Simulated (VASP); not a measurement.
The system is MnSi.

```
CELL_PARAMETERS angstrom
4.55800 0.00000 0.00000
0.00000 4.55800 0.00000
0.00000 0.00000 4.55800
ATOMIC_POSITIONS crystal
Mn 0.13800 0.13800 0.13800
Mn 0.36200 0.86200 0.63800
Mn 0.63800 0.36200 0.86200
Mn 0.86200 0.63800 0.36200
Si 0.84500 0.84500 0.84500
Si 0.65500 0.15500 0.34500
Si 0.34500 0.65500 0.15500
Si 0.15500 0.34500 0.65500
```

Base run:

* Program: VASP 6.6.1
* Functional: PBE
* Potentials or basis: VASP PAW PBE potentials, release 64 (Mn_pv, Si)
* Cutoff: 520 eV
* k mesh: 5 × 5 × 5
* Occupations: gaussian, width 0.05 eV
* Spin: collinear spin, ferromagnetic start
* Starting moments: [1.5, 1.5, 1.5, 1.5, 0.0, 0.0, 0.0, 0.0] μB
* Fixed moment: 6 μB
* Hubbard terms: Mn d U = 3.9 eV

Its results: pressure 2.0 GPa; site moments Mn +1.87; Si -0.17 μB; largest force 0.362 eV/Å.

Task: After a change of settings the same cell gave: pressure 53.9 GPa; site moments Mn +3.86; Si -0.00 μB; largest force 1.473 eV/Å. Which change was it?
A. fixed moment from 6 μB to 10 μB; moments at the start from [1.5, 1.5, 1.5, 1.5, 0.0, 0.0, 0.0, 0.0] to [2.5, 2.5, 2.5, 2.5, 0.0, 0.0, 0.0, 0.0]
B. fixed moment from 6 μB to none; moments at the start from [1.5, 1.5, 1.5, 1.5, 0.0, 0.0, 0.0, 0.0] to [4.5, 4.5, 4.5, 4.5, 0.0, 0.0, 0.0, 0.0]
C. fixed moment from 6 μB to 16 μB; moments at the start from [1.5, 1.5, 1.5, 1.5, 0.0, 0.0, 0.0, 0.0] to [4.0, 4.0, 4.0, 4.0, 0.0, 0.0, 0.0, 0.0]

Result: C.

Caveats: the total moment is fixed, so each spin has its own Fermi level and the state may be an excited one; the U is typed as a test and isn't derived for this compound; the cell stands under pressure (at least some runs); forces of over 1 eV/Å act on the atoms, so gaps and moduli don't describe the material at rest (at least some runs).

Time and hardware: 4 timed runs behind this (PBE+U single point; inputs of 8 atoms) took 79 s to 2 min of wall time each, on one MPI rank of Intel Xeon 8481C. Launch command: `mpirun -np 1 vasp_std > vasp.out`. The hosts were shared, so the times are rough.
